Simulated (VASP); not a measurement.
# GaN (F-43m) in VASP: further runs

GaN is run at these levels: PBE; tasks: vibrations by perturbation theory, elastic constants.

All numbers are computed with VASP 6.6.1; they aren't measurements. Logs are shortened: lines on timing, memory, paths and dates and some standing lists are left out, and cuts for length are marked.

## 1. The cell of the first run

The structure is cubic, space group F-43m (No. 216). Conventional cell: a = 4.507 Å, b = 4.507 Å, c = 4.507 Å, α = 90.00°, β = 90.00°, γ = 90.00°. Within 2.6 Å of Ga (site symmetry -43m) lie 4 N at 1.95 Å. N (site symmetry -43m) has 4 Ga at 1.95 Å within 2.6 Å.

## 2. Vibrations by perturbation theory, PBE

INCAR

```
PREC = Accurate ; ENCUT = 520
EDIFF = 1E-8 ; ISMEAR = -1
SIGMA = 0.05 ; LREAL = F
LASPH = T ; NELM = 80
ALGO = Normal ; ISIF = 2
LWAVE = F ; LCHARG = F
GGA = PE ; IBRION = 8
NSW = 1
```

KPOINTS

```
Automatic mesh
0
Gamma
  10 10 10
```

POSCAR

```
GaN
1.0
    0.0000000000      2.2535006075      2.2535006075
    2.2535006075      0.0000000000      2.2535006075
    2.2535006075      2.2535006075      0.0000000000
Ga N
1 1
Direct
    0.0000000000      0.0000000000      0.0000000000
    0.2500000000      0.2500000000      0.2500000000
```

Potentials or basis: VASP PAW PBE potentials, release 64 (Ga_d, N).

On the command line:

```sh
$ cat potpaw_PBE.64/Ga_d/POTCAR potpaw_PBE.64/N/POTCAR > POTCAR
$ mpirun -np 1 vasp_std > vasp.out
```

OUTCAR:

```text
PREC = Accurate
   ENCUT = 520
   EDIFF = 1E-8
   ISMEAR = -1
   LREAL = F
   LASPH = T
   NELM = 80
   ISIF = 2
   GGA = PE
   IBRION = 8
   NSW = 1

 ion  position               nearest neighbor table
   1  0.000  0.000  0.000-   2 1.95   2 1.95   2 1.95   2 1.95
   2  0.250  0.250  0.250-   1 1.95   1 1.95   1 1.95   1 1.95

  LATTYP: Found a face centered cubic cell.
 ALAT       =     4.5070012150

  Lattice vectors:

 A1 = (   0.0000000000,   2.2535006075,   2.2535006075)
 A2 = (   2.2535006075,   0.0000000000,   2.2535006075)
 A3 = (   2.2535006075,   2.2535006075,   0.0000000000)

Analysis of symmetry for initial positions (statically):
=====================================================================
 Subroutine PRICEL returns:
 Original cell was already a primitive cell.

 Routine SETGRP: Setting up the symmetry group for a
 face centered cubic supercell.

 Subroutine GETGRP returns: Found 24 space group operations
 (whereof 24 operations were pure point group operations)
 out of a pool of 48 trial point group operations.

The static configuration has the point symmetry T_d .

Analysis of symmetry for dynamics (positions and initial velocities):
=====================================================================
 Subroutine PRICEL returns:
 Original cell was already a primitive cell.

 Routine SETGRP: Setting up the symmetry group for a
 face centered cubic supercell.

 Subroutine GETGRP returns: Found 24 space group operations
 (whereof 24 operations were pure point group operations)
 out of a pool of 48 trial point group operations.

The dynamic configuration has the point symmetry T_d .

 Subroutine INISYM returns: Found 24 space group operations
 (whereof 24 operations are pure point group operations),
 and found     1 'primitive' translations

----------------------------------------------------------------------------------------

                                     Primitive cell

  volume of cell :      22.8877

  direct lattice vectors                    reciprocal lattice vectors
     0.000000000  2.253500607  2.253500607    -0.221877020  0.221877020  0.221877020
     2.253500607  0.000000000  2.253500607     0.221877020 -0.221877020  0.221877020
     2.253500607  2.253500607  0.000000000     0.221877020  0.221877020 -0.221877020

  length of vectors
     3.186931122  3.186931122  3.186931122     0.384302272  0.384302272  0.384302272

  position of ions in fractional coordinates (direct lattice)
     0.000000000  0.000000000  0.000000000
     0.250000000  0.250000000  0.250000000

  ion indices of the primitive-cell ions
   primitive index   ion index
                 1           1
                 2           2

----------------------------------------------------------------------------------------

 KPOINTS: Automatic mesh

Automatic generation of k-mesh.
 Grid dimensions read from file:
 generate k-points for:   10   10   10

 Generating k-lattice:

  Cartesian coordinates                     Fractional coordinates (reciprocal lattice)
    -0.022187702  0.022187702  0.022187702     0.100000000  0.000000000  0.000000000
     0.022187702 -0.022187702  0.022187702     0.000000000  0.100000000  0.000000000
     0.022187702  0.022187702 -0.022187702     0.000000000  0.000000000  0.100000000

  Length of vectors
     0.038430227  0.038430227  0.038430227

  Shift w.r.t. Gamma in fractional coordinates (k-lattice)
     0.000000000  0.000000000  0.000000000

 Subroutine IBZKPT returns following result:
 ===========================================

 Found     47 irreducible k-points:

 Following reciprocal coordinates:
            Coordinates               Weight
  0.000000  0.000000  0.000000      1.000000
  0.100000  0.000000  0.000000      8.000000
  0.200000  0.000000  0.000000      8.000000
  0.300000  0.000000  0.000000      8.000000
  0.400000  0.000000  0.000000      8.000000
  0.500000  0.000000  0.000000      4.000000
[... 16 lines left out ...]
  0.300000  0.300000  0.000000      6.000000
  0.400000  0.300000  0.000000     24.000000
 [... further k-points ...]
   k-points           NKPTS =     47   k-points in BZ     NKDIM =     47   number of bands    NBANDS=     13
   number of dos      NEDOS =    301   number of ions     NIONS =      2
   total plane-waves  NPLWV =  13824
   dimension x,y,z NGX =    24 NGY =   24 NGZ =   24
   dimension x,y,z NGXF=    48 NGYF=   48 NGZF=   48
   ions per type =               1   1
   NGX,Y,Z   is equivalent  to a cutoff of  12.52, 12.52, 12.52 a.u.
   NGXF,Y,Z  is equivalent  to a cutoff of  25.04, 25.04, 25.04 a.u.
 SYSTEM =  unknown system
   PREC   = accura    normal or accurate (medium, high low for compatibility)
   ISTART =      0    job   : 0-new  1-cont  2-samecut
   ICHARG =      2    charge: 1-file 2-atom 10-const
   ISPIN  =      1    spin polarized calculation?
   LNONCOLLINEAR =      F non collinear calculations
   LSORBIT =      F    spin-orbit coupling
   LASPH  =      T    aspherical Exc in radial PAW
   ENCUT  =  520.0 eV  38.22 Ry    6.18 a.u.   5.93  5.93  5.93*2*pi/ulx,y,z
   NELM   =     80;   NELMIN=  2; NELMDL= -5     # of ELM steps
   EDIFF  = 0.1E-07   stopping-criterion for ELM
   LREAL  =      F    real-space projection
   EDIFFG = 0.1E-06   stopping-criterion for IOM
   NSW    =      1    number of steps for IOM
   IBRION =      8    ionic relax: 0-MD 1-quasi-New 2-CG
   NFREE  =      0    steps in history (QN), initial steepest desc. (CG)
   ISIF   =      2    stress and relaxation
   ISYM   =      2    0-nonsym 1-usesym 2-fastsym
   POTIM  = 0.5000    time-step for ionic-motion
   TEBEG  =    0.0;   TEEND  =   0.0 temperature during run
   PSTRESS=    0.0 pullay stress
   NELECT =      18.0000    total number of electrons
   NUPDOWN=      -1.0000    fix difference up-down
   EMIN   =  10.00;   EMAX   =-10.00  energy-range for DOS
   EFERMI =   0.00;   METHOD = LEGACY
   ISMEAR =    -1;   SIGMA  =   0.05  broadening in eV -4-tet -1-fermi 0-gaus
   EFERMI_NEDOS =   21; number of points for ismear=-14 and -15
   IALGO  =     38    algorithm
   IMIX   =      4    mixing-type and parameters
     AMIX     =   0.40;   BMIX     =  1.00
     AMIX_MAG =   1.60;   BMIX_MAG =  1.00
  volume/ion in A,a.u.               =      11.44        77.23
  Fermi-wavevector in a.u.,A,eV,Ry     =   1.511117  2.855596 31.068543  2.283473
  Thomas-Fermi vector in A             =   2.621216
   LORBIT       =      0    0 simple, 1 ext, 2 COOP (PROOUT), +10 PAW based schemes
   GGA     = PE    functional components
[... 5 lines left out ...]
 non-spin polarized calculation
  energy-cutoff  :      520.00
  volume of cell :       22.89
 maximum number of plane-waves:       636
   NGX = 11   NGY = 11   NGZ = 11

--------------------------------------- Ionic step        1  -------------------------------------------

 number of electron      18.0000004 magnetization

 Free energy of the ion-electron system (eV)
  ---------------------------------------------------
  ext. energy  EPLUGINS =         0.00000000
  ---------------------------------------------------
  free energy    TOTEN  =       -12.14320714 eV

  energy without entropy =      -12.14320714  energy(sigma->0) =      -12.14320714

 E-fermi :   6.1867     XC(G=0): -11.6668

 val. band max:        5.2810957310   @ k =   0.0000   0.0000   0.0000
 cond. band min:       7.0056067729   @ k =   0.0000   0.0000   0.0000
 fundamental gap:      1.7245110419
 Fermi energy:         6.1866568609

 k-point     1 :       0.0000    0.0000    0.0000
  band No.  band energies     occupation
      1     -10.6523      2.00000
      2      -8.1603      2.00000
      3      -8.1603      2.00000
      4      -8.1603      2.00000
      5      -7.8406      2.00000
      6      -7.8406      2.00000
      7       5.2811      2.00000
      8       5.2811      2.00000
      9       5.2811      2.00000
     10       7.0056      0.00000
     11      15.5834      0.00000
     12      15.5834      0.00000
     13      15.5834      0.00000
[... 353 lines left out ...]
 k-point    24 :       0.4000    0.3000    0.0000
  band No.  band energies     occupation
      1      -9.6789      2.00000
      2      -8.0305      2.00000
      3      -7.9363      2.00000
      4      -7.9358      2.00000
      5      -7.7802      2.00000
      6      -6.9183      2.00000
      7       0.2612      2.00000
      8       2.8106      2.00000
      9       3.1326      2.00000
     10       9.7414      0.00000
     11      12.4294      0.00000
     12      16.0947      0.00000
     13      18.1423      0.00000

 [... further k-points ...]
[... 5 lines left out ...]
  --------------------------------------------------------------------------------------
  -------------------------------------------------------------------------------------
  Total        0.7242692      0.7242692      0.7242692      0.0000000      0.0000000      0.0000000
  in kB       50.6999524     50.6999524     50.6999524      0.0000000      0.0000000      0.0000000
  external PRESSURE =      50.6999524 kB  Pullay stress =       0.0000000 kB

 VOLUME and BASIS-vectors are now :
 -----------------------------------------------------------------------------
  energy-cutoff  :      520.00
  volume of cell :       22.89
      direct lattice vectors                 reciprocal lattice vectors
     0.000000000  2.253500607  2.253500607    -0.221877020  0.221877020  0.221877020
     2.253500607  0.000000000  2.253500607     0.221877020 -0.221877020  0.221877020
     2.253500607  2.253500607  0.000000000     0.221877020  0.221877020 -0.221877020

 POSITION                                       TOTAL-FORCE (eV/Angst)
 -----------------------------------------------------------------------------------
      0.00000      0.00000      0.00000         0.000000      0.000000      0.000000
      1.12675      1.12675      1.12675        -0.000000     -0.000000     -0.000000
 -----------------------------------------------------------------------------------
    total drift:                                0.000002      0.000002      0.000001

  FREE ENERGIE OF THE ION-ELECTRON SYSTEM (eV)
  ---------------------------------------------------
  free  energy   TOTEN  =       -12.1432071366 eV

  energy  without entropy=      -12.1432071363  energy(sigma->0) =      -12.14320714

[... ionic steps 2 to 3 ...]

--------------------------------------- Ionic step        4  -------------------------------------------

------------------------ aborting loop because EDIFF is reached ----------------------------------------

[... ionic steps 5 to 6 ...]

--------------------------------------- Ionic step        7  -------------------------------------------

 Free energy of the ion-electron system (eV)
  ---------------------------------------------------
  ---------------------------------------------------
  free energy    TOTEN  =        -0.23356358 eV

  energy without entropy =       -0.23356358

------------------------ aborting loop because EDIFF is reached ----------------------------------------

 INTERNAL STRAIN TENSOR  FOR ION    2  DIRECTION 1   (eV/Angst):
 -----------------------------------------------------------------------------
    -0.00057  0.00000  0.00000
     0.00000 -0.00349 -8.46052
     0.00000 -8.46052 -0.00349

 INTERNAL STRAIN TENSOR FOR ION    2 for displacements in x,y,z  (eV/Angst):
          X           Y           Z          XY          YZ          ZX
  --------------------------------------------------------------------------------
  x    -0.00000     0.00000     0.00000     0.00000    -8.46052     0.00000
  y     0.00000    -0.00000     0.00000     0.00000     0.00000    -8.46052
  z     0.00000     0.00000    -0.00000    -8.46052     0.00000     0.00000

 SECOND DERIVATIVES (NOT SYMMETRIZED)
 ------------------------------------
               1X          1Y          1Z          2X          2Y          2Z
  1X   -12.267988    0.000000    0.000000   12.267988    0.000000    0.000000
  1Y     0.000000  -12.267988    0.000000    0.000000   12.267988    0.000000
  1Z     0.000000    0.000000  -12.267988    0.000000    0.000000   12.267988
  2X    12.249581    0.000000    0.000000  -12.249581    0.000000    0.000000
  2Y     0.000000   12.249581    0.000000    0.000000  -12.249581    0.000000
  2Z     0.000000    0.000000   12.249581    0.000000    0.000000  -12.249581

 Eigenvectors and eigenvalues of the dynamical matrix
 ----------------------------------------------------

   1 f  =   16.025934 THz   100.693910 2PiTHz  534.567602 cm-1    66.277906 meV
             X         Y         Z           dx          dy          dz
      0.000000  0.000000  0.000000     0.000000    0.409191    0.000000
      1.126750  1.126750  1.126750     0.000000   -0.912449    0.000000

   2 f  =   16.025934 THz   100.693910 2PiTHz  534.567602 cm-1    66.277906 meV
             X         Y         Z           dx          dy          dz
      0.000000  0.000000  0.000000    -0.409191    0.000000    0.000000
      1.126750  1.126750  1.126750     0.912449    0.000000    0.000000
[... 11 lines left out ...]
   5 f/i=    0.004492 THz     0.028226 2PiTHz    0.149848 cm-1     0.018579 meV
             X         Y         Z           dx          dy          dz
      0.000000  0.000000  0.000000     0.000000   -0.912449    0.000000
      1.126750  1.126750  1.126750     0.000000   -0.409191    0.000000

   6 f/i=    0.004492 THz     0.028226 2PiTHz    0.149848 cm-1     0.018579 meV
             X         Y         Z           dx          dy          dz
      0.000000  0.000000  0.000000     0.000000    0.000000    0.912449
      1.126750  1.126750  1.126750     0.000000    0.000000    0.409191

--------------------------------------------------------------------------------------------------------

 ELASTIC MODULI CONTR FROM IONIC RELAXATION (kBar)
 Direction    XX          YY          ZZ          XY          YZ          ZX
 --------------------------------------------------------------------------------
 XX          -0.0000      0.0000      0.0000      0.0000     -0.0000      0.0000
 YY           0.0000     -0.0000     -0.0000      0.0000      0.0000      0.0000
 ZZ           0.0000     -0.0000     -0.0000     -0.0000      0.0000      0.0000
 XY           0.0000      0.0000     -0.0000   -379.8714      0.0000      0.0000
 YZ          -0.0000      0.0000      0.0000      0.0000   -379.8714      0.0000
 ZX           0.0000      0.0000      0.0000      0.0000      0.0000   -379.8714
 --------------------------------------------------------------------------------
```

Wall time 2.2 min (1 thread of Intel Xeon Platinum 8259CL at 2.50GHz (Skylake/Cascade Lake), shared host); peak memory 0.25 GiB.

What came out:

* Highest phonon frequency at Γ, LO-TO splitting left out: 535 cm⁻¹

Phonon frequencies in cm⁻¹ (negative: imaginary):
```csv
q point,frequencies
"(0.000, 0.000, 0.000)",0 0 0 535 535 535
```

Caveat: the cell stands under pressure or tension, which shifts response properties.

## 3. Elastic constants, PBE

INCAR

```
SYSTEM = GaN
PREC     = Accurate       ! precision mode
ENCUT    = 600            ! plane-wave cutoff, eV
EDIFF    = 1E-8           ! SCF threshold, eV
ISMEAR   = -1             ! smearing method
SIGMA    = 0.05           ! smearing width, eV
LREAL    = .FALSE.        ! projectors in reciprocal space
LASPH    = .TRUE.         ! aspherical terms in the spheres
NELM     = 80             ! most SCF steps
ALGO     = Normal         ! electronic algorithm
ISIF     = 3              ! what is computed and relaxed
LWAVE    = .FALSE.        ! write WAVECAR
LCHARG   = .FALSE.        ! write CHGCAR
GGA      = PE             ! functional
IBRION   = 6              ! ionic algorithm
NFREE    = 2            
POTIM    = 0.015          ! step
NSW      = 1              ! ionic steps
```

KPOINTS

```
regular mesh
0
G
  8 8 8
  0 0 0
```

POSCAR is that of step 2.

Potentials or basis: VASP PAW PBE potentials, release 64 (Ga_d, N).

On the command line:

```sh
$ cat potpaw_PBE.64/Ga_d/POTCAR potpaw_PBE.64/N/POTCAR > POTCAR
$ mpirun -np 1 vasp_std > vasp.out
```

OUTCAR:

```text
SYSTEM = GaN
   PREC = Accurate
   ENCUT = 600
   EDIFF = 1E-8
   ISMEAR = -1
   LREAL = .FALSE.
   LASPH = .TRUE.
   NELM = 80
   ISIF = 3
   GGA = PE
   IBRION = 6
   NFREE = 2
   POTIM = 0.015
   NSW = 1

 ion  position               nearest neighbor table
   1  0.000  0.000  0.000-   2 1.95   2 1.95   2 1.95   2 1.95
   2  0.250  0.250  0.250-   1 1.95   1 1.95   1 1.95   1 1.95

[... 832 lines left out ...]
             X         Y         Z           dx          dy          dz
      0.000000  0.000000  0.000000     0.000000    0.409107    0.000000
      1.126750  1.126750  1.126750     0.000000   -0.912486    0.000000
[... 21 lines left out ...]
   6 f/i=    0.003018 THz     0.018965 2PiTHz    0.100683 cm-1     0.012483 meV
             X         Y         Z           dx          dy          dz
      0.000000  0.000000  0.000000     0.000000   -0.912486    0.000000
      1.126750  1.126750  1.126750     0.000000   -0.409107    0.000000

--------------------------------------------------------------------------------------------------------

 ELASTIC MODULI CONTR FROM IONIC RELAXATION (kBar)
 Direction    XX          YY          ZZ          XY          YZ          ZX
 --------------------------------------------------------------------------------
 XX          -0.0000     -0.0000     -0.0000     -0.0000     -0.0000     -0.0000
 YY          -0.0000     -0.0000     -0.0000     -0.0000     -0.0000      0.0000
 ZZ          -0.0000     -0.0000     -0.0000     -0.0000     -0.0000     -0.0000
 XY          -0.0000     -0.0000     -0.0000   -409.1775     -0.0000      0.0000
 YZ          -0.0000     -0.0000     -0.0000     -0.0000   -409.1775     -0.0000
 ZX          -0.0000      0.0000     -0.0000      0.0000     -0.0000   -409.1775
 --------------------------------------------------------------------------------

 TOTAL ELASTIC MODULI (kBar)
 Direction    XX          YY          ZZ          XY          YZ          ZX
 --------------------------------------------------------------------------------
 XX        2663.9981   1466.6242   1466.6242     -0.0000     -0.0000     -0.0000
 YY        1466.6242   2663.9981   1466.6242     -0.0000     -0.0000     -0.0000
 ZZ        1466.6242   1466.6242   2663.9981     -0.0000     -0.0000     -0.0000
 XY          -0.0000     -0.0000     -0.0000   1503.9171     -0.0000      0.0000
 YZ          -0.0000     -0.0000     -0.0000     -0.0000   1503.9171     -0.0000
 ZX          -0.0000     -0.0000     -0.0000      0.0000     -0.0000   1503.9171
 --------------------------------------------------------------------------------
```

Wall time 7 min (1 thread of Intel Xeon Platinum 8259CL at 2.50GHz (Skylake/Cascade Lake), shared host); peak memory 0.25 GiB.

Results:

```yaml
Elastic_constants_C11_C12_C44: 271, 152, 150 GPa
Voigt_bulk_modulus: 191 GPa
Highest_phonon_frequency_at_Γ_LO-TO_splitting_left_out: 534 cm⁻¹
```

Phonon frequencies in cm⁻¹ (negative: imaginary):
```tsv
q point	frequencies
(0.000, 0.000, 0.000)	0 0 0 534 534 534
```

Elastic tensor in Voigt notation (GPa, in the Cartesian axes of the cell as first typed):
```
271 152 152   0   0   0
152 271 152   0   0   0
152 152 271   0   0   0
  0   0   0 150   0   0
  0   0   0   0 150   0
  0   0   0   0   0 150
```

Clamped-ion elastic tensor (GPa):
```
271 152 152   0   0   0
152 271 152   0   0   0
152 152 271   0   0   0
  0   0   0 191   0   0
  0   0   0   0 191   0
  0   0   0   0   0 191
```

On the elastic constants: the cell is under a pressure of 4.9 GPa, the mean of the first three numbers on the first "in kB" line of OUTCAR. That line isn't among those quoted here. VASP's IBRION = 6 tables leave the pressure out of the nine constants of the upper-left block (C11, C12, …, C33). This is a convention, and it matters only for a stressed cell: the moduli and the test of stability need the slopes of stress against strain, which include it. So 4.9 GPa was added to those nine, and the others, such as C44, are unchanged. That makes C11 271 GPa in place of 266, and the Voigt bulk modulus 191 GPa in place of 187. The table in the OUTCAR excerpt is as VASP printed it.

Caveat: the cell is under stress, which shifts elastic constants.
